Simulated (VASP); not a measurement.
# Si (P4_2/mmc) in VASP: a series of runs

Si is run at these levels: PBE; tasks: relaxation of cell and atoms, single point.

Program: VASP 6.6.1. These are calculated values, not measurements. Logs are shortened: lines on timing, memory, paths and dates and some standing lists are left out, and cuts for length are marked.

## 1. The cell of the first run

Symmetry: P4_2/mmc, No. 131, tetragonal system. Conventional cell: a = 3.231 Å, b = 3.231 Å, c = 6.090 Å, α = 90.00°, β = 90.00°, γ = 90.00°. Si (site symmetry mmm) has 4 Si at 2.22 Å within 2.9 Å. Within 2.9 Å of Si (site symmetry -4m2) lie 4 Si at 2.22 Å.

The cell was generated, and may not be a known phase.

## 2. Relaxation of cell and atoms, PBE

INCAR

```
SYSTEM = Si
PREC = Accurate
ENCUT = 500
EDIFF = 1E-7
ISMEAR = 0
SIGMA = 0.1
LREAL = .FALSE.
LASPH = .TRUE.
NELM = 120
ALGO = Normal
ISIF = 3
LWAVE = .FALSE.
LCHARG = .FALSE.
GGA = PE
IBRION = 2
NSW = 90
EDIFFG = -0.04
GGA_COMPAT = .FALSE.
NELMIN = 4
```

KPOINTS

```
Automatic mesh
0
G
  6 6 4
  0 0 0
```

POSCAR

```
Si
1.0
    3.2311819200      0.0000000000      0.0000000000
    0.0000000000      3.2311819200      0.0000000000
    0.0000000000      0.0000000000      6.0903410100
Si
4
Direct
    0.0000000000      0.5000000000      0.0000000000
    0.5000000000      0.0000000000      0.5000000000
    0.0000000000      0.0000000000      0.2500000000
    0.0000000000      0.0000000000      0.7500000000
```

Potentials or basis: VASP PAW PBE potentials, release 64 (Si).

Launch:

```bash
> cat potpaw_PBE.64/Si/POTCAR > POTCAR
> mpirun -np 1 vasp_std > vasp.out
```

OUTCAR:

```text
SYSTEM = Si
   PREC = Accurate
   ENCUT = 500
   EDIFF = 1E-7
   ISMEAR = 0
   LREAL = .FALSE.
   LASPH = .TRUE.
   NELM = 120
   ISIF = 3
   GGA = PE
   IBRION = 2
   NSW = 90
   EDIFFG = -0.04
   NELMIN = 4

 ion  position               nearest neighbor table
   1  0.000  0.500  0.000-   3 2.22   4 2.22   3 2.22   4 2.22
   2  0.500  0.000  0.500-   3 2.22   4 2.22   3 2.22   4 2.22
   3  0.000  0.000  0.250-   1 2.22   2 2.22   1 2.22   2 2.22   4 3.05   4 3.05
   4  0.000  0.000  0.750-   1 2.22   2 2.22   1 2.22   2 2.22   3 3.05   3 3.05

  LATTYP: Found a simple tetragonal cell.
 ALAT       =     3.2311819200
 C/A-ratio  =     1.8848647835

  Lattice vectors:

 A1 = (   3.2311819200,   0.0000000000,   0.0000000000)
 A2 = (   0.0000000000,   3.2311819200,   0.0000000000)
 A3 = (   0.0000000000,   0.0000000000,   6.0903410100)

Analysis of symmetry for initial positions (statically):
=====================================================================
 Subroutine PRICEL returns:
 Original cell was already a primitive cell.

 Routine SETGRP: Setting up the symmetry group for a
 simple tetragonal supercell.

 Subroutine GETGRP returns: Found 16 space group operations
 (whereof  8 operations were pure point group operations)
 out of a pool of 16 trial point group operations.

The static configuration has the point symmetry D_2h.
 The point group associated with its full space group is D_4h.

Analysis of symmetry for dynamics (positions and initial velocities):
=====================================================================
 Subroutine PRICEL returns:
 Original cell was already a primitive cell.

 Routine SETGRP: Setting up the symmetry group for a
 simple tetragonal supercell.

 Subroutine GETGRP returns: Found 16 space group operations
 (whereof  8 operations were pure point group operations)
 out of a pool of 16 trial point group operations.

The dynamic configuration has the point symmetry D_2h.
 The point group associated with its full space group is D_4h.

 Subroutine INISYM returns: Found 16 space group operations
 (whereof  8 operations are pure point group operations),
 and found     1 'primitive' translations

----------------------------------------------------------------------------------------

                                     Primitive cell

  volume of cell :      63.5864

  direct lattice vectors                    reciprocal lattice vectors
     3.231181920  0.000000000  0.000000000     0.309484277  0.000000000  0.000000000
     0.000000000  3.231181920  0.000000000     0.000000000  0.309484277  0.000000000
     0.000000000  0.000000000  6.090341010     0.000000000  0.000000000  0.164194418

  length of vectors
     3.231181920  3.231181920  6.090341010     0.309484277  0.309484277  0.164194418

  position of ions in fractional coordinates (direct lattice)
     0.000000000  0.500000000  0.000000000
     0.500000000  0.000000000  0.500000000
     0.000000000  0.000000000  0.250000000
     0.000000000  0.000000000  0.750000000

  ion indices of the primitive-cell ions
   primitive index   ion index
                 1           1
                 2           2
                 3           3
                 4           4

----------------------------------------------------------------------------------------

 KPOINTS: Automatic mesh

Automatic generation of k-mesh.
 Grid dimensions read from file:
 generate k-points for:    6    6    4

 Generating k-lattice:

  Cartesian coordinates                     Fractional coordinates (reciprocal lattice)
     0.051580713  0.000000000  0.000000000     0.166666667  0.000000000  0.000000000
     0.000000000  0.051580713  0.000000000     0.000000000  0.166666667  0.000000000
     0.000000000  0.000000000  0.041048605     0.000000000  0.000000000  0.250000000

  Length of vectors
     0.051580713  0.051580713  0.041048605

  Shift w.r.t. Gamma in fractional coordinates (k-lattice)
     0.000000000  0.000000000  0.000000000

 Subroutine IBZKPT returns following result:
 ===========================================

 Found     30 irreducible k-points:

 Following reciprocal coordinates:
            Coordinates               Weight
  0.000000  0.000000  0.000000      1.000000
  0.166667  0.000000  0.000000      4.000000
  0.333333  0.000000  0.000000      4.000000
  0.500000  0.000000  0.000000      2.000000
  0.166667  0.166667  0.000000      4.000000
  0.333333  0.166667  0.000000      8.000000
[... 16 lines left out ...]
  0.333333  0.000000  0.500000      4.000000
  0.500000  0.000000  0.500000      2.000000
 [... further k-points ...]
   k-points           NKPTS =     30   k-points in BZ     NKDIM =     30   number of bands    NBANDS=     12
   number of dos      NEDOS =    301   number of ions     NIONS =      4
   total plane-waves  NPLWV =  27648
   dimension x,y,z NGX =    24 NGY =   24 NGZ =   48
   dimension x,y,z NGXF=    48 NGYF=   48 NGZF=   96
   ions per type =               4
   NGX,Y,Z   is equivalent  to a cutoff of  12.35, 12.35, 13.10 a.u.
   NGXF,Y,Z  is equivalent  to a cutoff of  24.70, 24.70, 26.20 a.u.
 SYSTEM =  Si
   PREC   = accura    normal or accurate (medium, high low for compatibility)
   ISTART =      0    job   : 0-new  1-cont  2-samecut
   ICHARG =      2    charge: 1-file 2-atom 10-const
   ISPIN  =      1    spin polarized calculation?
   LNONCOLLINEAR =      F non collinear calculations
   LSORBIT =      F    spin-orbit coupling
   LASPH  =      T    aspherical Exc in radial PAW
   ENCUT  =  500.0 eV  36.75 Ry    6.06 a.u.   5.89  5.89 11.10*2*pi/ulx,y,z
   NELM   =    120;   NELMIN=  4; NELMDL= -5     # of ELM steps
   EDIFF  = 0.1E-06   stopping-criterion for ELM
   LREAL  =      F    real-space projection
   EDIFFG = -.4E-01   stopping-criterion for IOM
   NSW    =     90    number of steps for IOM
   IBRION =      2    ionic relax: 0-MD 1-quasi-New 2-CG
   NFREE  =      1    steps in history (QN), initial steepest desc. (CG)
   ISIF   =      3    stress and relaxation
   ISYM   =      2    0-nonsym 1-usesym 2-fastsym
   POTIM  = 0.5000    time-step for ionic-motion
   TEBEG  =    0.0;   TEEND  =   0.0 temperature during run
   PSTRESS=    0.0 pullay stress
   NELECT =      16.0000    total number of electrons
   NUPDOWN=      -1.0000    fix difference up-down
   EMIN   =  10.00;   EMAX   =-10.00  energy-range for DOS
   EFERMI =   0.00;   METHOD = LEGACY
   ISMEAR =     0;   SIGMA  =   0.10  broadening in eV -4-tet -1-fermi 0-gaus
   EFERMI_NEDOS =   21; number of points for ismear=-14 and -15
   IALGO  =     38    algorithm
   IMIX   =      4    mixing-type and parameters
     AMIX     =   0.40;   BMIX     =  1.00
     AMIX_MAG =   1.60;   BMIX_MAG =  1.00
  volume/ion in A,a.u.               =      15.90       107.28
  Fermi-wavevector in a.u.,A,eV,Ry     =   1.033539  1.953105 14.533770  1.068202
  Thomas-Fermi vector in A             =   2.167790
   LORBIT       =      0    0 simple, 1 ext, 2 COOP (PROOUT), +10 PAW based schemes
   GGA     = PE    functional components
   LHFCALC =     F    Hartree Fock is set to
   AEXX    =    0.0000 exact exchange contribution
   IVDW    =     0    specifies the selected vdW correction
   LEPSILON=     F    determine dielectric tensor
   LRPA    =     F    only Hartree local field effects (RPA)
 conjugate gradient relaxation of ions
 non-spin polarized calculation
 Gauss-broadening in eV      SIGMA  =   0.10
  energy-cutoff  :      500.00
  volume of cell :       63.59
 maximum number of plane-waves:      1648
 NGX is ok and might be reduce to    24
   NGX = 11   NGY = 11   NGZ = 23

--------------------------------------- Ionic step        1  -------------------------------------------

 number of electron      16.0000002 magnetization

 Free energy of the ion-electron system (eV)
  ---------------------------------------------------
  ext. energy  EPLUGINS =         0.00000000
  ---------------------------------------------------
  free energy    TOTEN  =       -18.23875092 eV

  energy without entropy =      -18.22822175  energy(sigma->0) =      -18.23348634

 E-fermi :   8.3311     XC(G=0): -10.4868

 val. band max:        8.2965591293   @ k =   0.3333   0.1667   0.0000
 cond. band min:       8.3722287188   @ k =   0.3333   0.1667   0.2500
 fundamental gap:      0.0756695895
 Fermi energy:         8.3310627207

 k-point     1 :       0.0000    0.0000    0.0000
  band No.  band energies     occupation
      1      -5.4605      2.00000
      2      -1.8673      2.00000
      3      -1.5495      2.00000
      4       6.8478      2.00000
      5       6.8478      2.00000
      6       6.8999      2.00000
      7      10.1999      0.00000
      8      10.2472      0.00000
      9      10.3571      0.00000
     10      10.3571      0.00000
     11      10.5700      0.00000
     12      10.5700      0.00000
[... 570 lines left out ...]
  energy  without entropy=      -19.4063887005  energy(sigma->0) =      -19.41065593

--------------------------------------- Ionic step        7  -------------------------------------------

 number of electron      16.0000000 magnetization

 Free energy of the ion-electron system (eV)
  ---------------------------------------------------
  ext. energy  EPLUGINS =         0.00000000
  ---------------------------------------------------
  free energy    TOTEN  =       -19.41497828 eV

  energy without entropy =      -19.40637925  energy(sigma->0) =      -19.41067877

 E-fermi :   5.8920     XC(G=0):  -9.5743

 val. band max:        5.8339732212   @ k =   0.5000   0.1667   0.0000
 cond. band min:       5.9410931809   @ k =   0.1667   0.1667   0.0000
 fundamental gap:      0.1071199597
 Fermi energy:         5.8920214521

 k-point     1 :       0.0000    0.0000    0.0000
  band No.  band energies     occupation
      1      -6.3184      2.00000
      2      -3.1568      2.00000
      3      -2.8436      2.00000
      4       4.2665      2.00000
      5       4.2665      2.00000
      6       4.7609      2.00000
      7       6.7619      0.00000
      8       7.4798      0.00000
      9       7.4798      0.00000
     10       7.5312      0.00000
     11       7.6994      0.00000
     12       7.6994      0.00000
[... 376 lines left out ...]
  FREE ENERGIE OF THE ION-ELECTRON SYSTEM (eV)
  ---------------------------------------------------
  free  energy   TOTEN  =       -19.4149782812 eV

  energy  without entropy=      -19.4063792503  energy(sigma->0) =      -19.41067877

 reached required accuracy - stopping structural energy minimisation
```

Wall time 65 s (1 thread of Intel Xeon 8481C, shared host); peak memory 0.17 GiB.

Results:

```yaml
Free_energy: -19.4150 eV
Relaxed_volume: 19.97 Å³/atom
Relaxed_cell: a = 3.521 Å, b = 3.521 Å, c = 6.441 Å, α = 90.00°, β = 90.00°, γ = 90.00°
Space_group_after_relaxing_to_0.1_Å: P4_2/mmc (No. 131)
Energy_gained_by_relaxing: 294.1 meV/atom
Ionic_steps: 7
Pressure_after_relaxing: 0.2 GPa
Band_gap_on_the_k_mesh: zero (bands 8 and 9 overlap by 2.89 eV)
```

The path:
| step | energy change (eV) | largest force (eV/Å) | pressure (GPa) | volume (Å³) |
| --- | --- | --- | --- | --- |
| 1 | 0.0000 | 0.0000 | 28.77 | 63.59 |
| 2 | -0.5414 | 0.0000 | -9.54 | 93.58 |
| 3 | -1.1268 | 0.0000 | 0.11 | 78.56 |
| 4 | -1.1271 | 0.0000 | 0.46 | 78.24 |
| 5 | -1.1666 | 0.0000 | 0.32 | 79.15 |
| 6 | -1.1762 | 0.0000 | 0.19 | 79.91 |
| 7 | -1.1762 | 0.0000 | 0.20 | 79.86 |

Final structure:
```yaml
crystal:
  lattice:
    - [3.52136, 0.00000, 0.00000]
    - [0.00000, 3.52136, 0.00000]
    - [0.00000, 0.00000, 6.44061]
  atoms:
    - { symbol: Si, position: [0.00000, 0.50000, 0.00000] }
    - { symbol: Si, position: [0.50000, 0.00000, 0.50000] }
    - { symbol: Si, position: [0.00000, 0.00000, 0.25000] }
    - { symbol: Si, position: [0.00000, 0.00000, 0.75000] }
```

Levels at points of the mesh, in eV from the Fermi level:
```tsv
k point	band 4	band 5	band 6	band 7	band 8	band 9	band 10	band 11	band 12
(0.00, 0.00, 0.00)	-1.63	-1.63	-1.13	0.87	1.59	1.59	1.64	1.81	1.81
(0.50, 0.00, 0.00)	-6.74	-4.22	-3.17	-0.80	0.90	2.39	2.78	2.85	4.27
(0.50, 0.50, 0.00)	-5.44	-5.14	-3.34	-3.34	-2.38	-0.18	0.06	0.06	2.66
(0.00, 0.00, 0.50)	-4.97	-1.29	-1.29	-0.11	-0.11	1.85	1.85	3.33	3.33
(0.50, 0.00, 0.50)	-5.34	-3.35	-2.76	-0.75	-0.67	1.22	1.68	2.85	3.04
(0.50, 0.50, 0.50)	-7.26	-3.82	-3.82	-1.62	-1.62	-1.31	-1.31	2.59	2.59
```

Caveat: the volume moved by over 15 % at a fixed basis, so the end points are rough.

## 3. Single point, PBE

This run uses another cell than the first one, of 20.03 Å³/atom.

INCAR

```
SYSTEM = Si
PREC = Accurate
ENCUT = 500
EDIFF = 1E-6
ISMEAR = 0
SIGMA = 0.1
LREAL = .False.
LASPH = .True.
NELM = 120
ALGO = Normal
ISIF = 2
LWAVE = .False.
LCHARG = .False.
GGA = PE
NBANDS = 16
GGA_COMPAT = .False.
```

KPOINTS

```
regular mesh
0
Gamma
  6 6 4
  0 0 0
```

POSCAR

```
Si
1.0
    3.5258336842      0.0000000000      0.0000000000
    0.0000000000      3.5258336842      0.0000000000
    0.0000000000      0.0000000000      6.4447201330
Si
4
Direct
    0.0000000000      0.5000000000      0.0000000000
    0.5000000000      0.0000000000      0.5000000000
    0.0000000000      0.0000000000      0.2500000000
    0.0000000000      0.0000000000      0.7500000000
```

Potentials or basis: VASP PAW PBE potentials, release 64 (Si).

Launch:

```bash
> cat potpaw_PBE.64/Si/POTCAR > POTCAR
> mpirun -np 1 vasp_std > vasp.out
```

It took 28 s on 1 thread of Intel Xeon 8481C, shared host; peak memory 0.18 GiB.

The run converged. Its results:

* Free energy: -19.4167 eV
* Pressure: 0.0 GPa
* Band gap on the k mesh: zero (bands 8 and 9 overlap by 2.89 eV)

Levels at points of the mesh, in eV from the Fermi level:
| k point | band 6 | band 7 | band 8 | band 9 | band 10 | band 11 |
| --- | --- | --- | --- | --- | --- | --- |
| (0.00, 0.00, 0.00) | -1.13 | 0.85 | 1.58 | 1.58 | 1.63 | 1.80 |
| (0.50, 0.00, 0.00) | -3.16 | -0.80 | 0.90 | 2.38 | 2.77 | 2.83 |
| (0.50, 0.50, 0.00) | -3.33 | -3.33 | -2.37 | -0.17 | 0.06 | 0.06 |
| (0.00, 0.00, 0.50) | -1.29 | -0.11 | -0.11 | 1.84 | 1.84 | 3.33 |
| (0.50, 0.00, 0.50) | -2.76 | -0.74 | -0.67 | 1.22 | 1.67 | 2.84 |
| (0.50, 0.50, 0.50) | -3.81 | -1.61 | -1.61 | -1.31 | -1.31 | 2.60 |

The gap in the log of VASP goes by the Fermi energy; the results here count the filled bands.